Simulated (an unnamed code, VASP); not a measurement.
## One calculation of Sn3O, two programs

```
CELL_PARAMETERS angstrom
5.91068 0.00000 0.00000
-2.95534 5.11880 0.00000
0.00000 0.00000 6.05177
ATOMIC_POSITIONS crystal
Sn 0.33202 0.00000 0.00000
Sn 0.33202 0.33202 0.50000
Sn 0.00000 0.33202 0.00000
Sn 0.66798 0.00000 0.50000
Sn 0.66798 0.66798 0.00000
Sn 0.00000 0.66798 0.50000
O 0.33333 0.66667 0.25000
O 0.66667 0.33333 0.75000
```

Alike in both runs: functional PBE; k mesh 6 × 6 × 6; occupations fermi-dirac, width 0.15 eV; no spin polarisation.

The unnamed code relaxed the structure, and its values are those at the end. VASP's run is a single point on that final structure, the one shown.

|  | VASP | unnamed code |
| --- | --- | --- |
| version | VASP 6.6.1 | unnamed code |
| potentials or method | VASP PAW PBE potentials, release 64 (Sn_d, O) | scalar-relativistic, plane waves, PAW |
| plane-wave cutoff (eV) | 520 | 420 |
| valence electrons in the cell | 96 | 96 |

|  | VASP | unnamed code | unnamed code less VASP |
| --- | --- | --- | --- |
| gap on the k mesh at the Fermi level (eV) | none | none | - |
| pressure (GPa) | 0.0 | 0.0 | +0.03 |

A gap of «none» marks a metal or a gap that the smearing closes. With one functional, cell and mesh, what is left measures potentials, basis and numerics.

Time and hardware:

- unnamed code: 230 s of wall time on 2 threads of an Intel Xeon Platinum 8375C (Ice Lake), started by `dft run input.yaml --threads 2 --pin off --max-ram 7168MiB --backend cpu --events-out ev --progress --plain --runs-dir out`.

Each run was timed once on a host shared with other jobs, which can slow it. The unnamed code's time covers its whole relaxation, of 19 steps. The unnamed code was a development build.
